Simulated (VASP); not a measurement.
Set up this calculation in VASP 6.6.1, as the native input.

- Task: relaxation of the atoms
- Functional: r2SCAN
- Potentials or basis: VASP PAW PBE potentials, release 64 (B, P)
- Cutoff: 500 eV
- k mesh: 10 × 10 × 10
- Occupations: gaussian, width 0.02 eV
- Spin: no spin polarisation
- Dipole correction: no
- Further INCAR settings: ALGO = Normal; EDIFF = 1e-07; IBRION = 2; EDIFFG = -0.002; NSW = 60

The system is BP.

```
CELL_PARAMETERS angstrom
0.00000 2.24557 2.28186
2.24557 0.00000 2.28186
2.24557 2.24557 0.00000
ATOMIC_POSITIONS crystal
B 0.00000 0.00000 0.00000
P 0.25000 0.25000 0.25000
```

This cell differs from its parent crystal: strained cell.

One way to write it, as run:

POSCAR

```
BP
1.0
    0.0000000000      2.2455654459      2.2818574127
    2.2455654459      0.0000000000      2.2818574127
    2.2455654459      2.2455654459      0.0000000000
B P
1 1
Direct
    0.0000000000      0.0000000000      0.0000000000
    0.2500000000      0.2500000000      0.2500000000
```

INCAR.step1

```
SYSTEM = BP
PREC = Accurate
ENCUT = 500
ISMEAR = 0
SIGMA = 0.02
LREAL = .FALSE.
LASPH = .TRUE.
NELM = 120
GGA = PE
ALGO = Normal
EDIFF = 1E-5
LWAVE = .TRUE.
LCHARG = .FALSE.
GGA_COMPAT = .FALSE.
IBRION = 2
EDIFFG = -0.01
NELMIN = 4
NSW = 100
```

INCAR.step2

```
SYSTEM = BP
PREC = Accurate
ENCUT = 500
EDIFF = 1E-7
ISMEAR = 0
SIGMA = 0.02
LREAL = .FALSE.
LASPH = .TRUE.
NELM = 120
ALGO = Normal
ISIF = 2
LWAVE = .FALSE.
LCHARG = .FALSE.
METAGGA = R2SCAN
LMIXTAU = .TRUE.
IBRION = 2
NSW = 60
EDIFFG = -0.002
ISTART = 1
GGA_COMPAT = .FALSE.
NELMIN = 4
```

KPOINTS

```
Automatic mesh
0
G
  10 10 10
  0 0 0
```

Potentials or basis: VASP PAW PBE potentials, release 64 (B, P).

The run is started by

```console
$ cat potpaw_PBE.64/B/POTCAR potpaw_PBE.64/P/POTCAR > POTCAR
$ cp INCAR.step1 INCAR
$ mpirun -np 1 vasp_std > vasp.out
$ cp INCAR.step2 INCAR
$ mpirun -np 1 vasp_std > vasp.out
```

It gave:

- Pressure after relaxing: 1.9 GPa
- Band gap on the k mesh: 1.30 eV (least direct gap 3.57 eV)

Caveat: the cell differs from its parent crystal (strained cell); the PAW data sets were made with another functional, which shifts forces and pressure a little.

Wall time 86 s on 1 thread of Oxide Virtual Turin-like Processor, with other jobs on the host, peak memory 0.11 GiB.
